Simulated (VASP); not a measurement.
Set up this calculation in VASP 6.6.1, as the native input.

```yaml
Task: single point
Functional: LDA
Potentials_or_basis: VASP PAW PBE potentials, release 64 (Gd, N)
Cutoff: 600 eV
k_mesh: 6 × 6 × 6
Occupations: gaussian, width 0.05 eV
Spin: collinear spin
Starting_moments: "[6.86, -0.08] μB"
Hubbard_terms: Gd f U = 1.0 eV
Dipole_correction: no
Further_INCAR_settings: ALGO = Normal; EDIFF = 1e-06; NBANDS = 22
```

The structure of GdN lies in POSCAR:

```
GdN
1.0
    2.9935546500      0.0000000000      0.0000000000
    0.0000000000      2.9935546500      0.0000000000
    0.0000000000      0.0000000000      2.9935546500
Gd N
1 1
Direct
    0.0000000000      0.0000000000      0.0000000000
    0.5000000000      0.5000000000      0.5000000000
```

One way to write it, as run:

INCAR

```
ALGO = Normal
EDIFF = 1E-6
ENCUT = 600
GGA = CA
GGA_COMPAT = False
ISIF = 2
ISMEAR = 0
ISPIN = 2
LASPH = True
LCHARG = False
LDAU = True
LDAUJ = 0 0
LDAUL = 3 -1
LDAUPRINT = 1
LDAUTYPE = 2
LDAUU = 1 0
LMAXMIX = 6
LORBIT = 11
LREAL = False
LWAVE = False
MAGMOM = 6.86 -0.08
NBANDS = 22
NELM = 200
PREC = Accurate
SIGMA = 0.05
```

KPOINTS

```
k-points
0
Gamma
  6 6 6
```

Potentials or basis: VASP PAW PBE potentials, release 64 (Gd, N).

Command:

```sh
$ cat potpaw_PBE.64/Gd/POTCAR potpaw_PBE.64/N/POTCAR > POTCAR
$ mpirun -np 1 vasp_std > vasp.out
```

It gave:

* Pressure: -5.1 GPa
* Net moment: 6.93 μB per cell
* Site moments: Gd +6.79; N -0.06 μB
* Valence electrons inside the program's atomic spheres: Gd 15.30; N 3.58

Caveat: the cell stands under tension; the PAW data sets were made with another functional, which shifts forces and pressure a little; a cell with one magnetic atom can't hold antiferromagnetic order, which such compounds often take.

Wall time 42 s on 1 thread of Intel Xeon 8481C, on a shared host, peak memory 0.16 GiB.
